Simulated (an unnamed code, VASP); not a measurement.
Hf2ZrS6 in VASP and in the unnamed code

```
Zr Hf S
1.0
     0.00000    4.44593    4.44593
     4.44593    0.00000    4.44593
     4.44593    4.44593    0.00000
Zr Hf S
1 2 6
Direct
  0.00000 0.00000 0.00000
  0.75000 0.75000 0.75000
  0.25000 0.25000 0.25000
  0.27267 0.72733 0.72733
  0.27267 0.27267 0.72733
  0.72733 0.27267 0.72733
  0.72733 0.72733 0.27267
  0.72733 0.27267 0.27267
  0.27267 0.72733 0.27267
```

Change from the starting cell: species swapped into the Rb2PdI6 type (Fm-3m, No. 225).

Alike in both runs: task relaxation of cell and atoms; functional PBE; k mesh 8 × 8 × 8; occupations gaussian, width 0.1 eV; no spin polarisation.

|  | VASP | unnamed code |
| --- | --- | --- |
| version | VASP 6.6.1 | unnamed code |
| potentials or method | VASP PAW PBE potentials, release 64 (Zr_sv, Hf_pv, S) | scalar-relativistic, plane waves, PAW |
| plane-wave cutoff (eV) | 500 | 420 |
| valence electrons in the cell | 68 | 100 |

|  | VASP | unnamed code | unnamed code less VASP |
| --- | --- | --- | --- |
| gap on the k mesh at the Fermi level, each at its own relaxed structure (eV) | none | none | - |
| relaxed volume (Å³/atom) | 19.53 | 19.63 | +0.097 |
| relaxed length of the cell vector where the two differ most in proportion (Å) | 6.287 | 6.298 | +0.0104 |

A gap of «none» marks a metal or a gap that the smearing closes. VASP's potentials hold 68 valence electrons a cell and the unnamed code's 100, so a difference there can come from the potentials and not from the codes.

Spin-orbit coupling is off throughout. Noted on VASP's run: the relaxation stopped at its first step, so nothing moved.

Time and hardware:

- unnamed code: 84 s of wall time on 1 thread of an Arm Neoverse V2, started by `dft run input.yaml --threads 1 --pin off --max-ram 2048MiB --backend cpu --events-out ev --progress --plain --runs-dir out`.

Each time is that of a single run on a host shared with other jobs, which can slow it. The unnamed code's time covers its whole relaxation, of 4 steps. The unnamed code was a development build. These times show the scale of the cost.
